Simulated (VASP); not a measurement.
# Si3Sn2 (P4mm) in VASP: single point with PBE

Aim: the single point of Si3Sn2 with PBE.

All numbers are computed with VASP 6.6.1; they aren't measurements. Logs are shortened: lines on timing, memory, paths and dates and some standing lists are left out, and cuts for length are marked.

## (1) The cell of the first run

The structure is tetragonal, space group P4mm (No. 99). The conventional cell has a = 4.247 Å, b = 4.247 Å, c = 6.238 Å, α = 90.00°, β = 90.00°, γ = 90.00°. Within 3.3 Å of Si (site symmetry 2mm) lie 6 Si at 2.50 to 3.00 Å and 1 Sn at 2.75 Å. Si (site symmetry 4mm) has 4 Si at 2.50 Å and 4 Sn at 3.04 Å within 3.3 Å. Within 3.6 Å of Sn (site symmetry 2mm) lie 4 Si at 2.75 to 3.49 Å and 4 Sn at 3.00 Å.

The cell was generated, and may not be a known phase.

## (2) Single point, PBE

INCAR reads:

```
SYSTEM = Si3Sn2
  PREC = Accurate
  ENCUT = 500
  EDIFF = 1E-6
  ISMEAR = 0
  SIGMA = 0.2
  LREAL = .FALSE.
  LASPH = .TRUE.
  NELM = 120
  ALGO = Normal
  ISIF = 2
  LWAVE = .FALSE.
  LCHARG = .FALSE.
  GGA = PE
  NBANDS = 28
  GGA_COMPAT = .FALSE.
```

KPOINTS reads:

```
regular mesh
0
G
  3 3 3
  0 0 0
```

POSCAR reads:

```
Si3Sn2
1.0
    4.2465957841      0.0000000000      0.0000000000
    0.0000000000      4.2465957841      0.0000000000
    0.0000000000      0.0000000000      6.2380560048
Si Sn
3 2
Direct
    0.5000000000      0.0000000000      0.6278629188
    0.0000000000      0.5000000000      0.6278629188
    0.5000000000      0.5000000000      0.8396318534
    0.5000000000      0.0000000000      0.1874998845
    0.0000000000      0.5000000000      0.1874998845
```

Potentials or basis: VASP PAW PBE potentials, release 64 (Si, Sn_d).

The run is started by

```bash
> cat potpaw_PBE.64/Si/POTCAR potpaw_PBE.64/Sn_d/POTCAR > POTCAR
> mpirun -np 1 vasp_std > vasp.out
```

OUTCAR:

```text
SYSTEM = Si3Sn2
   PREC = Accurate
   ENCUT = 500
   EDIFF = 1E-6
   ISMEAR = 0
   LREAL = .FALSE.
   LASPH = .TRUE.
   NELM = 120
   ISIF = 2
   GGA = PE

 ion  position               nearest neighbor table
   1  0.500  0.000  0.628-   3 2.50   3 2.50   4 2.75   2 3.00   2 3.00   2 3.00   2 3.00
   2  0.000  0.500  0.628-   3 2.50   3 2.50   5 2.75   1 3.00   1 3.00   1 3.00   1 3.00
   3  0.500  0.500  0.840-   1 2.50   2 2.50   1 2.50   2 2.50   4 3.04   4 3.04   5 3.04   5 3.04

   4  0.500  0.000  0.187-   1 2.75   5 3.00   5 3.00   5 3.00   5 3.00   3 3.04   3 3.04
   5  0.000  0.500  0.187-   2 2.75   4 3.00   4 3.00   4 3.00   4 3.00   3 3.04   3 3.04

  LATTYP: Found a simple tetragonal cell.
 ALAT       =     4.2465957841
 C/A-ratio  =     1.4689545043

  Lattice vectors:

 A1 = (   4.2465957841,   0.0000000000,   0.0000000000)
 A2 = (   0.0000000000,   4.2465957841,   0.0000000000)
 A3 = (   0.0000000000,   0.0000000000,   6.2380560048)

Analysis of symmetry for initial positions (statically):
=====================================================================
 Subroutine PRICEL returns:
 Original cell was already a primitive cell.

 Routine SETGRP: Setting up the symmetry group for a
 simple tetragonal supercell.

 Subroutine GETGRP returns: Found  8 space group operations
 (whereof  8 operations were pure point group operations)
 out of a pool of 16 trial point group operations.

The static configuration has the point symmetry C_4v.

Analysis of symmetry for dynamics (positions and initial velocities):
=====================================================================
 Subroutine PRICEL returns:
 Original cell was already a primitive cell.

 Routine SETGRP: Setting up the symmetry group for a
 simple tetragonal supercell.

 Subroutine GETGRP returns: Found  8 space group operations
 (whereof  8 operations were pure point group operations)
 out of a pool of 16 trial point group operations.

The dynamic configuration has the point symmetry C_4v.

 Subroutine INISYM returns: Found  8 space group operations
 (whereof  8 operations are pure point group operations),
 and found     1 'primitive' translations

----------------------------------------------------------------------------------------

                                     Primitive cell

  volume of cell :     112.4945

  direct lattice vectors                    reciprocal lattice vectors
     4.246595784  0.000000000  0.000000000     0.235482737  0.000000000  0.000000000
     0.000000000  4.246595784  0.000000000     0.000000000  0.235482737  0.000000000
     0.000000000  0.000000000  6.238056005     0.000000000  0.000000000  0.160306352

  length of vectors
     4.246595784  4.246595784  6.238056005     0.235482737  0.235482737  0.160306352

  position of ions in fractional coordinates (direct lattice)
     0.500000000  0.000000000  0.627862919
     0.000000000  0.500000000  0.627862919
     0.500000000  0.500000000  0.839631853
     0.500000000  0.000000000  0.187499884
     0.000000000  0.500000000  0.187499884

  ion indices of the primitive-cell ions
   primitive index   ion index
                 1           1
                 2           2
                 3           3
                 4           4
                 5           5

----------------------------------------------------------------------------------------

 KPOINTS: regular mesh

Automatic generation of k-mesh.
 Grid dimensions read from file:
 generate k-points for:    3    3    3

 Generating k-lattice:

  Cartesian coordinates                     Fractional coordinates (reciprocal lattice)
     0.078494246  0.000000000  0.000000000     0.333333333  0.000000000  0.000000000
     0.000000000  0.078494246  0.000000000     0.000000000  0.333333333  0.000000000
     0.000000000  0.000000000  0.053435451     0.000000000  0.000000000  0.333333333

  Length of vectors
     0.078494246  0.078494246  0.053435451

  Shift w.r.t. Gamma in fractional coordinates (k-lattice)
     0.000000000  0.000000000  0.000000000

 Subroutine IBZKPT returns following result:
 ===========================================

 Found      6 irreducible k-points:

 Following reciprocal coordinates:
            Coordinates               Weight
  0.000000  0.000000  0.000000      1.000000
  0.333333  0.000000  0.000000      4.000000
  0.333333  0.333333  0.000000      4.000000
  0.000000  0.000000  0.333333      2.000000
  0.333333  0.000000  0.333333      8.000000
  0.333333  0.333333  0.333333      8.000000
   k-points           NKPTS =      6   k-points in BZ     NKDIM =      6   number of bands    NBANDS=     28
   number of dos      NEDOS =    301   number of ions     NIONS =      5
   total plane-waves  NPLWV =  49152
   dimension x,y,z NGX =    32 NGY =   32 NGZ =   48
   dimension x,y,z NGXF=    64 NGYF=   64 NGZF=   96
   ions per type =               3   2
   NGX,Y,Z   is equivalent  to a cutoff of  12.53, 12.53, 12.79 a.u.
   NGXF,Y,Z  is equivalent  to a cutoff of  25.05, 25.05, 25.58 a.u.
 SYSTEM =  Si3Sn2
   PREC   = accura    normal or accurate (medium, high low for compatibility)
   ISTART =      0    job   : 0-new  1-cont  2-samecut
   ICHARG =      2    charge: 1-file 2-atom 10-const
   ISPIN  =      1    spin polarized calculation?
   LNONCOLLINEAR =      F non collinear calculations
   LSORBIT =      F    spin-orbit coupling
   LASPH  =      T    aspherical Exc in radial PAW
   ENCUT  =  500.0 eV  36.75 Ry    6.06 a.u.   7.74  7.74 11.37*2*pi/ulx,y,z
   NELM   =    120;   NELMIN=  2; NELMDL= -5     # of ELM steps
   EDIFF  = 0.1E-05   stopping-criterion for ELM
   LREAL  =      F    real-space projection
   EDIFFG = 0.1E-04   stopping-criterion for IOM
   NSW    =      0    number of steps for IOM
   IBRION =     -1    ionic relax: 0-MD 1-quasi-New 2-CG
   NFREE  =      0    steps in history (QN), initial steepest desc. (CG)
   ISIF   =      2    stress and relaxation
   ISYM   =      2    0-nonsym 1-usesym 2-fastsym
   POTIM  = 0.5000    time-step for ionic-motion
   TEBEG  =    0.0;   TEEND  =   0.0 temperature during run
   PSTRESS=    0.0 pullay stress
   NELECT =      40.0000    total number of electrons
   NUPDOWN=      -1.0000    fix difference up-down
   EMIN   =  10.00;   EMAX   =-10.00  energy-range for DOS
   EFERMI =   0.00;   METHOD = LEGACY
   ISMEAR =     0;   SIGMA  =   0.20  broadening in eV -4-tet -1-fermi 0-gaus
   EFERMI_NEDOS =   21; number of points for ismear=-14 and -15
   IALGO  =     38    algorithm
   IMIX   =      4    mixing-type and parameters
     AMIX     =   0.40;   BMIX     =  1.00
     AMIX_MAG =   1.60;   BMIX_MAG =  1.00
  volume/ion in A,a.u.               =      22.50       151.83
  Fermi-wavevector in a.u.,A,eV,Ry     =   1.159804  2.191711 18.301801  1.345144
  Thomas-Fermi vector in A             =   2.296393
   LORBIT       =      0    0 simple, 1 ext, 2 COOP (PROOUT), +10 PAW based schemes
   GGA     = PE    functional components
   LHFCALC =     F    Hartree Fock is set to
   AEXX    =    0.0000 exact exchange contribution
   IVDW    =     0    specifies the selected vdW correction
   LEPSILON=     F    determine dielectric tensor
   LRPA    =     F    only Hartree local field effects (RPA)
 non-spin polarized calculation
 Gauss-broadening in eV      SIGMA  =   0.20
  energy-cutoff  :      500.00
  volume of cell :      112.49
 maximum number of plane-waves:      2873
 NGX is ok and might be reduce to    32

 number of electron      40.0000004 magnetization

 Free energy of the ion-electron system (eV)
  ---------------------------------------------------
  ext. energy  EPLUGINS =         0.00000000
  ---------------------------------------------------
  free energy    TOTEN  =       -21.88266490 eV

  energy without entropy =      -21.86267747  energy(sigma->0) =      -21.87267118

 E-fermi :   7.2288     XC(G=0): -10.0079

 val. band max:        7.1538810874   @ k =   0.3333   0.0000   0.0000
 cond. band min:       7.4475433319   @ k =   0.0000   0.0000   0.3333
 fundamental gap:      0.2936622445
 Fermi energy:         7.2287605392

 k-point     1 :       0.0000    0.0000    0.0000
  band No.  band energies     occupation
      1     -14.3878      2.00000
      2     -14.2397      2.00000
      3     -14.2055      2.00000
      4     -14.1350      2.00000
      5     -14.1350      2.00000
      6     -14.0011      2.00000
[... 20 lines left out ...]
     27      11.4895      0.00000
     28      11.8072      0.00000

 k-point     2 :       0.3333    0.0000    0.0000
  band No.  band energies     occupation
      1     -14.2466      2.00000
      2     -14.1695      2.00000
      3     -14.1342      2.00000
      4     -14.1094      2.00000
      5     -14.1045      2.00000
      6     -14.0494      2.00000
[... 20 lines left out ...]
     27      11.3859      0.00000
     28      11.4813      0.00000

 k-point     3 :       0.3333    0.3333    0.0000
  band No.  band energies     occupation
      1     -14.2786      2.00000
      2     -14.1747      2.00000
      3     -14.1592      2.00000
      4     -14.1083      2.00000
      5     -14.0982      2.00000
      6     -14.0327      2.00000
[... 20 lines left out ...]
     27      13.2254      0.00000
     28      13.4247      0.00000

 k-point     4 :       0.0000    0.0000    0.3333
  band No.  band energies     occupation
      1     -14.3877      2.00000
      2     -14.2395      2.00000
      3     -14.2050      2.00000
      4     -14.1351      2.00000
      5     -14.1351      2.00000
      6     -14.0011      2.00000
[... 20 lines left out ...]
     27      11.8447      0.00000
     28      12.7890      0.00000

 k-point     5 :       0.3333    0.0000    0.3333
  band No.  band energies     occupation
      1     -14.2466      2.00000
      2     -14.1692      2.00000
      3     -14.1340      2.00000
      4     -14.1095      2.00000
      5     -14.1046      2.00000
      6     -14.0489      2.00000
[... 20 lines left out ...]
     27      11.1888      0.00000
     28      11.9874      0.00000

 k-point     6 :       0.3333    0.3333    0.3333
  band No.  band energies     occupation
      1     -14.2784      2.00000
      2     -14.1745      2.00000
      3     -14.1594      2.00000
      4     -14.1083      2.00000
      5     -14.0982      2.00000
      6     -14.0327      2.00000
[... 20 lines left out ...]
     27      12.0725      0.00000
     28      12.1740      0.00000

------------------------ aborting loop because EDIFF is reached ----------------------------------------

  FORCE on cell =-STRESS in cart. coord.  units (eV):
  Direction    XX          YY          ZZ          XY          YZ          ZX
  --------------------------------------------------------------------------------------
  -------------------------------------------------------------------------------------
  Total       -0.0756425     -0.0756425      0.4240360      0.0000000      0.0000000      0.0000000
  in kB       -1.0773216     -1.0773216      6.0392381      0.0000000      0.0000000      0.0000000
  external PRESSURE =       1.2948650 kB  Pullay stress =       0.0000000 kB

 VOLUME and BASIS-vectors are now :
 -----------------------------------------------------------------------------
  energy-cutoff  :      500.00
  volume of cell :      112.49
      direct lattice vectors                 reciprocal lattice vectors
     4.246595784  0.000000000  0.000000000     0.235482737  0.000000000  0.000000000
     0.000000000  4.246595784  0.000000000     0.000000000  0.235482737  0.000000000
     0.000000000  0.000000000  6.238056005     0.000000000  0.000000000  0.160306352

 POSITION                                       TOTAL-FORCE (eV/Angst)
 -----------------------------------------------------------------------------------
      2.12330      0.00000      3.91664         0.000000     -0.000000      0.001620
      0.00000      2.12330      3.91664         0.000000     -0.000000      0.001620
      2.12330      2.12330      5.23767         0.000000     -0.000000     -0.010711
      2.12330      0.00000      1.16963         0.000000     -0.000000      0.003735
      0.00000      2.12330      1.16963        -0.000000      0.000000      0.003735
 -----------------------------------------------------------------------------------
    total drift:                                0.000000      0.000000      0.001633

  FREE ENERGIE OF THE ION-ELECTRON SYSTEM (eV)
  ---------------------------------------------------
  free  energy   TOTEN  =       -21.8826649026 eV

  energy  without entropy=      -21.8626774651  energy(sigma->0) =      -21.87267118
```

It took 9.1 s on 1 thread of Intel Xeon 8481C, shared host; peak memory 0.21 GiB.

What came out:

* Free energy: -21.8827 eV
* Pressure: 0.1 GPa
* Largest force: 0.011 eV/Å
* Band gap on the k mesh: zero (bands 20 and 21 overlap by 1.07 eV)

Forces in eV/Å, atoms in the order of the input:
```
Si   0.000  0.000  0.002
Si   0.000  0.000  0.002
Si   0.000  0.000 -0.011
Sn   0.000  0.000  0.004
Sn   0.000  0.000  0.004
```

Stress tensor (GPa, compression positive):
```
-0.11  0.00  0.00
 0.00 -0.11  0.00
 0.00  0.00  0.60
```

Caveat: the k points lie up to 0.49 Å⁻¹ apart, too coarse for converged energies and pressures of a metal; spin-orbit coupling is left out, which moves the levels of the heavy elements.

The gap in the log of VASP goes by the Fermi energy; the results here count the filled bands.